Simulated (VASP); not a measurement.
# Co (Im-3m) in VASP: a series of runs

The runs below take Co through single point, with BLYP.

Program: VASP 6.6.1. These are calculated values, not measurements. Logs are shortened: lines on timing, memory, paths and dates and some standing lists are left out, and cuts for length are marked.

## (1) The cell of the first run

Symmetry: Im-3m, No. 229, cubic system. Conventional cell: a = 2.963 Å, b = 2.963 Å, c = 2.963 Å, α = 90.00°, β = 90.00°, γ = 90.00°. Within 3.4 Å of Co (site symmetry m-3m) lie 14 Co at 2.57 to 2.96 Å.

## (2) Single point, BLYP, collinear spin, ferromagnetic start (volume scaled by 1.12)

Input file INCAR:

```
PREC = Accurate
ENCUT = 520
EDIFF = 1E-6
ISMEAR = -1
SIGMA = 0.05
LREAL = False
LASPH = True
NELM = 150
ALGO = Normal
ISIF = 2
LWAVE = False
LCHARG = True
ISPIN = 2
MAGMOM = 1.816
LORBIT = 11
LMAXMIX = 4
GGA = B5
ALDAX = 1.0
AGGAX = 1.0
AGGAC = 1.0
ALDAC = 0.0
LELF = True
LVHAR = True
NBANDS = 14
```

Input file KPOINTS:

```
regular mesh
0
Gamma
  17 17 17
```

Input file POSCAR:

```
Co
1.0
   -1.4817419518      1.4817419518      1.4817419518
    1.4817419518     -1.4817419518      1.4817419518
    1.4817419518      1.4817419518     -1.4817419518
Co
1
Direct
    0.0000000000      0.0000000000      0.0000000000
```

Potentials or basis: VASP PAW PBE potentials, release 64 (Co).

Started as:

```sh
> cat potpaw_PBE.64/Co/POTCAR > POTCAR
> mpirun -np 1 vasp_std > vasp.out
```

OUTCAR:

```text
PREC = Accurate
   ENCUT = 520
   EDIFF = 1E-6
   ISMEAR = -1
   LREAL = False
   LASPH = True
   NELM = 150
   ISIF = 2
   ISPIN = 2
   LORBIT = 11
   GGA = B5

 ion  position               nearest neighbor table
   1  0.000  0.000  0.000-

  LATTYP: Found a body centered cubic cell.
 ALAT       =     2.9634839036

  Lattice vectors:

 A1 = (  -1.4817419518,   1.4817419518,   1.4817419518)
 A2 = (   1.4817419518,  -1.4817419518,   1.4817419518)
 A3 = (   1.4817419518,   1.4817419518,  -1.4817419518)

Analysis of symmetry for initial positions (statically):
=====================================================================
 Subroutine PRICEL returns:
 Original cell was already a primitive cell.

 Routine SETGRP: Setting up the symmetry group for a
 body centered cubic supercell.

 Subroutine GETGRP returns: Found 48 space group operations
 (whereof 48 operations were pure point group operations)
 out of a pool of 48 trial point group operations.

The static configuration has the point symmetry O_h .

Analysis of symmetry for dynamics (positions and initial velocities):
=====================================================================
 Subroutine PRICEL returns:
 Original cell was already a primitive cell.

 Routine SETGRP: Setting up the symmetry group for a
 body centered cubic supercell.

 Subroutine GETGRP returns: Found 48 space group operations
 (whereof 48 operations were pure point group operations)
 out of a pool of 48 trial point group operations.

The dynamic configuration has the point symmetry O_h .

Analysis of structural, dynamic, and magnetic symmetry:
=====================================================================
 Subroutine PRICEL returns:
 Original cell was already a primitive cell.

 Routine SETGRP: Setting up the symmetry group for a
 body centered cubic supercell.

 Subroutine GETGRP returns: Found 48 space group operations
 (whereof 48 operations were pure point group operations)
 out of a pool of 48 trial point group operations.

The overall configuration has the point symmetry O_h .

 Subroutine INISYM returns: Found 48 space group operations
 (whereof 48 operations are pure point group operations),
 and found     1 'primitive' translations

----------------------------------------------------------------------------------------

                                     Primitive cell

  volume of cell :      13.0130

  direct lattice vectors                    reciprocal lattice vectors
    -1.481741952  1.481741952  1.481741952     0.000000000  0.337440672  0.337440672
     1.481741952 -1.481741952  1.481741952     0.337440672  0.000000000  0.337440672
     1.481741952  1.481741952 -1.481741952     0.337440672  0.337440672  0.000000000

  length of vectors
     2.566452344  2.566452344  2.566452344     0.477213175  0.477213175  0.477213175

  position of ions in fractional coordinates (direct lattice)
     0.000000000  0.000000000  0.000000000

  ion indices of the primitive-cell ions
   primitive index   ion index
                 1           1

----------------------------------------------------------------------------------------

 KPOINTS: regular mesh

Automatic generation of k-mesh.
 Grid dimensions read from file:
 generate k-points for:   17   17   17

 Generating k-lattice:

  Cartesian coordinates                     Fractional coordinates (reciprocal lattice)
     0.000000000  0.019849451  0.019849451     0.058823529  0.000000000  0.000000000
     0.019849451  0.000000000  0.019849451     0.000000000  0.058823529  0.000000000
     0.019849451  0.019849451  0.000000000     0.000000000  0.000000000  0.058823529

  Length of vectors
     0.028071363  0.028071363  0.028071363

  Shift w.r.t. Gamma in fractional coordinates (k-lattice)
     0.000000000  0.000000000  0.000000000

 Subroutine IBZKPT returns following result:
 ===========================================

 Found    165 irreducible k-points:

 Following reciprocal coordinates:
            Coordinates               Weight
  0.000000  0.000000  0.000000      1.000000
  0.058824  0.000000  0.000000     12.000000
  0.117647  0.000000  0.000000     12.000000
  0.176471  0.000000  0.000000     12.000000
  0.235294  0.000000  0.000000     12.000000
  0.294118  0.000000  0.000000     12.000000
[... 16 lines left out ...]
  0.411765  0.117647  0.000000     48.000000
  0.176471  0.176471  0.000000     24.000000
 [... further k-points ...]
   k-points           NKPTS =    165   k-points in BZ     NKDIM =    165   number of bands    NBANDS=     14
   number of dos      NEDOS =    301   number of ions     NIONS =      1
   total plane-waves  NPLWV =   8000
   dimension x,y,z NGX =    20 NGY =   20 NGZ =   20
   dimension x,y,z NGXF=    40 NGYF=   40 NGZF=   40
   ions per type =               1
   NGX,Y,Z   is equivalent  to a cutoff of  12.96, 12.96, 12.96 a.u.
   NGXF,Y,Z  is equivalent  to a cutoff of  25.91, 25.91, 25.91 a.u.
 SYSTEM =  unknown system
   PREC   = accura    normal or accurate (medium, high low for compatibility)
   ISTART =      0    job   : 0-new  1-cont  2-samecut
   ICHARG =      2    charge: 1-file 2-atom 10-const
   ISPIN  =      2    spin polarized calculation?
   LNONCOLLINEAR =      F non collinear calculations
   LSORBIT =      F    spin-orbit coupling
   LASPH  =      T    aspherical Exc in radial PAW
   ENCUT  =  520.0 eV  38.22 Ry    6.18 a.u.   4.77  4.77  4.77*2*pi/ulx,y,z
   NELM   =    150;   NELMIN=  2; NELMDL= -5     # of ELM steps
   EDIFF  = 0.1E-05   stopping-criterion for ELM
   LREAL  =      F    real-space projection
   EDIFFG = 0.1E-04   stopping-criterion for IOM
   NSW    =      0    number of steps for IOM
   IBRION =     -1    ionic relax: 0-MD 1-quasi-New 2-CG
   NFREE  =      0    steps in history (QN), initial steepest desc. (CG)
   ISIF   =      2    stress and relaxation
   ISYM   =      2    0-nonsym 1-usesym 2-fastsym
   POTIM  = 0.5000    time-step for ionic-motion
   TEBEG  =    0.0;   TEEND  =   0.0 temperature during run
   PSTRESS=    0.0 pullay stress
   NELECT =       9.0000    total number of electrons
   NUPDOWN=      -1.0000    fix difference up-down
   EMIN   =  10.00;   EMAX   =-10.00  energy-range for DOS
   EFERMI =   0.00;   METHOD = LEGACY
   ISMEAR =    -1;   SIGMA  =   0.05  broadening in eV -4-tet -1-fermi 0-gaus
   EFERMI_NEDOS =   21; number of points for ismear=-14 and -15
   IALGO  =     38    algorithm
   IMIX   =      4    mixing-type and parameters
     AMIX     =   0.40;   BMIX     =  1.00
     AMIX_MAG =   1.60;   BMIX_MAG =  1.00
  volume/ion in A,a.u.               =      13.01        87.82
  Fermi-wavevector in a.u.,A,eV,Ry     =   1.447760  2.735869 28.517915  2.096008
  Thomas-Fermi vector in A             =   2.565678
   LORBIT       =     11    0 simple, 1 ext, 2 COOP (PROOUT), +10 PAW based schemes
   GGA     = B5    functional components
   LHFCALC =     F    Hartree Fock is set to
   AEXX    =    0.0000 exact exchange contribution
   IVDW    =     0    specifies the selected vdW correction
   LEPSILON=     F    determine dielectric tensor
   LRPA    =     F    only Hartree local field effects (RPA)
 spin polarized calculation
  energy-cutoff  :      520.00
  volume of cell :       13.01
 maximum number of plane-waves:       370
   NGX =  9   NGY =  9   NGZ =  9

 number of electron       8.9999997 magnetization       1.7616419

 Free energy of the ion-electron system (eV)
  ---------------------------------------------------
  ext. energy  EPLUGINS =         0.00000000
  ---------------------------------------------------
  free energy    TOTEN  =        -5.90737874 eV

  energy without entropy =       -5.89265173  energy(sigma->0) =       -5.90001523

 E-fermi :   8.6680     XC(G=0): -11.8010

 val. band max:        8.6667447032   @ k =  -0.4118  -0.4706   0.0588
 cond. band min:       8.6688832855   @ k =   0.2941   0.0000   0.0000
 fundamental gap:      0.0021385824
 Fermi energy:         8.6680480803

 spin component 1

 k-point     1 :       0.0000    0.0000    0.0000
  band No.  band energies     occupation
      1       0.5951      1.00000
      2       5.9227      1.00000
      3       5.9227      1.00000
      4       5.9227      1.00000
      5       6.7099      1.00000
      6       6.7099      1.00000
      7      32.5421      0.00000
      8      32.5421      0.00000
      9      32.5421      0.00000
     10      36.2958      0.00000
     11      36.2958      0.00000
     12      36.2958      0.00000
     13      36.6604      0.00000
     14      36.6604      0.00000
[... 375 lines left out ...]
 k-point    24 :       0.1765    0.1765    0.0000
  band No.  band energies     occupation
      1       3.5090      1.00000
      2       5.4784      1.00000
      3       5.5959      1.00000
      4       6.5558      1.00000
      5       6.8582      1.00000
      6       7.4618      1.00000
      7      22.0841      0.00000
      8      22.4610      0.00000
      9      27.5424      0.00000
     10      32.4845      0.00000
     11      34.9844      0.00000
     12      38.1574      0.00000
     13      40.7659      0.00000
     14      43.7625      0.00000

 [... further k-points ...]

 spin component 2

 k-point     1 :       0.0000    0.0000    0.0000
  band No.  band energies     occupation
      1       0.6342      1.00000
      2       7.4095      1.00000
      3       7.4095      1.00000
      4       7.4095      1.00000
      5       9.0036      0.00121
      6       9.0037      0.00121
      7      32.2919      0.00000
      8      32.2919      0.00000
      9      32.2919      0.00000
     10      36.7802      0.00000
     11      36.7802      0.00000
     12      37.0049      0.00000
     13      37.0049      0.00000
     14      37.0049      0.00000
[... 375 lines left out ...]
 k-point    24 :       0.1765    0.1765    0.0000
  band No.  band energies     occupation
      1       3.7021      1.00000
      2       6.9422      1.00000
      3       6.9492      1.00000
      4       8.6506      0.58649
      5       8.9190      0.00657
      6       9.2113      0.00002
      7      22.4663      0.00000
      8      22.8373      0.00000
      9      27.8433      0.00000
     10      32.5114      0.00000
     11      35.2530      0.00000
     12      38.3405      0.00000
     13      41.0954      0.00000
     14      43.9202      0.00000

 [... further k-points ...]
[... 5 lines left out ...]
  --------------------------------------------------------------------------------------
  -------------------------------------------------------------------------------------
  Total       -1.2740339     -1.2740339     -1.2740339      0.0000000     -0.0000000      0.0000000
  in kB     -156.8605901   -156.8605901   -156.8605901      0.0000000     -0.0000000      0.0000000
  external PRESSURE =    -156.8605901 kB  Pullay stress =       0.0000000 kB

 VOLUME and BASIS-vectors are now :
 -----------------------------------------------------------------------------
  energy-cutoff  :      520.00
  volume of cell :       13.01
      direct lattice vectors                 reciprocal lattice vectors
    -1.481741952  1.481741952  1.481741952     0.000000000  0.337440672  0.337440672
     1.481741952 -1.481741952  1.481741952     0.337440672  0.000000000  0.337440672
     1.481741952  1.481741952 -1.481741952     0.337440672  0.337440672  0.000000000

 POSITION                                       TOTAL-FORCE (eV/Angst)
 -----------------------------------------------------------------------------------
      0.00000      0.00000      0.00000        -0.000000     -0.000000      0.000000
 -----------------------------------------------------------------------------------
    total drift:                                0.000000     -0.000000      0.000000

  FREE ENERGIE OF THE ION-ELECTRON SYSTEM (eV)
  ---------------------------------------------------
  free  energy   TOTEN  =        -5.9073787423 eV

  energy  without entropy=       -5.8926517254  energy(sigma->0) =       -5.90001523

 total charge

# of ion       s       p       d       tot
------------------------------------------
    1        0.422   0.378   7.209   8.010

 magnetization (x)

# of ion       s       p       d       tot
------------------------------------------
    1       -0.005  -0.043   1.851   1.804
```

Run time: 52 s. Hardware: 1 thread of Intel Xeon Platinum 8488C (Sapphire Rapids), shared host; peak memory 0.16 GiB.

Results:

| Item | Value |
| --- | --- |
| Free energy | -5.9074 eV |
| Pressure | -15.7 GPa |
| Net moment | 1.76 μB per cell |
| Site moments | Co +1.80 μB |
| Valence electrons inside the program's atomic spheres | Co 8.01 |

Caveat: the cell differs from its parent crystal (volume scaled by 1.12); the PAW data sets were made with another functional, which shifts forces and pressure a little.

## (3) Single point, BLYP

This run uses another cell than the first one, of 11.06 Å³/atom, 0.850 times its volume.

Input file INCAR:

```
  PREC = Accurate
  ENCUT = 520
  EDIFF = 1E-6
  ISMEAR = -1
  SIGMA = 0.1
  LREAL = F
  LASPH = T
  NELM = 80
  ALGO = Normal
  ISIF = 2
  LWAVE = F
  LCHARG = F
  GGA = B5
  ALDAX = 1.0
  AGGAX = 1.0
  AGGAC = 1.0
  ALDAC = 0.0
  NBANDS = 10
```

Input file KPOINTS:

```
regular mesh
0
Gamma
  16 16 16
```

Input file POSCAR:

```
Co
1.0
   -1.4037292630      1.4037292630      1.4037292630
    1.4037292630     -1.4037292630      1.4037292630
    1.4037292630      1.4037292630     -1.4037292630
Co
1
Direct
    0.0000000000      0.0000000000      0.0000000000
```

Potentials or basis: VASP PAW PBE potentials, release 64 (Co).

Started as:

```sh
> cat potpaw_PBE.64/Co/POTCAR > POTCAR
> mpirun -np 1 vasp_std > vasp.out
```

Run time: 9.3 s. Hardware: 1 thread of Intel Xeon 6975P-C, shared host; peak memory 0.13 GiB.

The run converged. Its results:

```yaml
Free_energy: -5.6959 eV
Pressure: -0.2 GPa
```

Levels at points of the mesh, in eV from the Fermi level:
```csv
k point,band 1,band 2,band 3,band 4,band 5,band 6,band 7,band 8,band 9,band 10
"(0.00, 0.00, 0.00)",-8.44,-1.71,-1.71,-1.71,-0.27,-0.27,25.94,25.94,25.94,31.26
"(0.50, 0.00, 0.00)",-4.31,-2.75,-0.31,-0.09,0.68,0.85,7.39,19.00,20.28,24.20
"(0.50, 0.50, 0.50)",-3.96,-3.96,0.59,0.59,0.59,10.08,10.08,10.08,16.33,16.33
```

Caveat: the PAW data sets were made with another functional, which shifts forces and pressure a little; the run has no spin polarisation. Spin polarisation is off, so any magnetic state and its effect on volume and gap are missing.

(Continued in part 2 of 2.)
